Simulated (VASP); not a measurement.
Set up this calculation in VASP 6.6.1, as the native input.

| Item | Value |
| --- | --- |
| Task | single point |
| Functional | r2SCAN |
| Potentials or basis | VASP PAW PBE potentials, release 64 (Ba_sv, Te) |
| Cutoff | 520 eV |
| k mesh | 6 × 6 × 6 |
| Occupations | gaussian, width 0.05 eV |
| Spin | no spin polarisation |
| Dipole correction | no |
| Further INCAR settings | ALGO = Normal; EDIFF = 1e-06; NBANDS = 15 |

The system is BaTe.

```
Ba Te
1.0
     3.92147    0.00000    0.00000
     0.00000    3.92147    0.00000
     0.00000    0.00000    3.92147
Ba Te
1 1
Direct
  0.00000 0.00000 0.00000
  0.50000 0.50000 0.50000
```

This cell differs from its parent crystal: strain -0.080 along x and y, -0.080 along z.

One way to write it, as run:

POSCAR

```
BaTe
1.0
    3.9214687200      0.0000000000      0.0000000000
    0.0000000000      3.9214687200      0.0000000000
    0.0000000000      0.0000000000      3.9214687200
Ba Te
1 1
Direct
    0.0000000000      0.0000000000      0.0000000000
    0.5000000000      0.5000000000      0.5000000000
```

INCAR.step1

```
PREC = Accurate ; ENCUT = 520
ISMEAR = 0 ; SIGMA = 0.05
LREAL = False ; LASPH = True
NELM = 100 ; NBANDS = 15
GGA = PE ; ALGO = Normal
EDIFF = 1E-4 ; LWAVE = True
LCHARG = False
```

INCAR.step2

```
PREC = Accurate ; ENCUT = 520
EDIFF = 1E-6 ; ISMEAR = 0
SIGMA = 0.05 ; LREAL = False
LASPH = True ; NELM = 100
ALGO = Normal ; ISIF = 2
LWAVE = False ; LCHARG = True
METAGGA = R2SCAN ; LMIXTAU = True
LELF = True ; LVHAR = True
NBANDS = 15 ; ISTART = 1
```

KPOINTS

```
regular mesh
0
Gamma
  6 6 6
```

Potentials or basis: VASP PAW PBE potentials, release 64 (Ba_sv, Te).

Run with:

```console
$ cat potpaw_PBE.64/Ba_sv/POTCAR potpaw_PBE.64/Te/POTCAR > POTCAR
$ cp INCAR.step1 INCAR
$ mpirun -np 1 vasp_std > vasp.out
$ cp INCAR.step2 INCAR
$ mpirun -np 1 vasp_std > vasp.out
```

It gave:

| Quantity | Value |
| --- | --- |
| Pressure | 14.7 GPa |
| Band gap on the k mesh | 0.37 eV (least direct gap 0.69 eV) |

Caveat: the cell differs from its parent crystal (strain -0.080 along x and y, -0.080 along z); the cell stands under pressure; semilocal functionals underestimate gaps, and a narrow one can read as zero; the PAW data sets were made with another functional, which shifts forces and pressure a little; spin-orbit coupling is left out, which moves the levels of the heavy elements.

It took 93 s on 1 thread of Oxide Virtual Turin-like Processor, with other jobs on the host, peak memory 0.15 GiB.
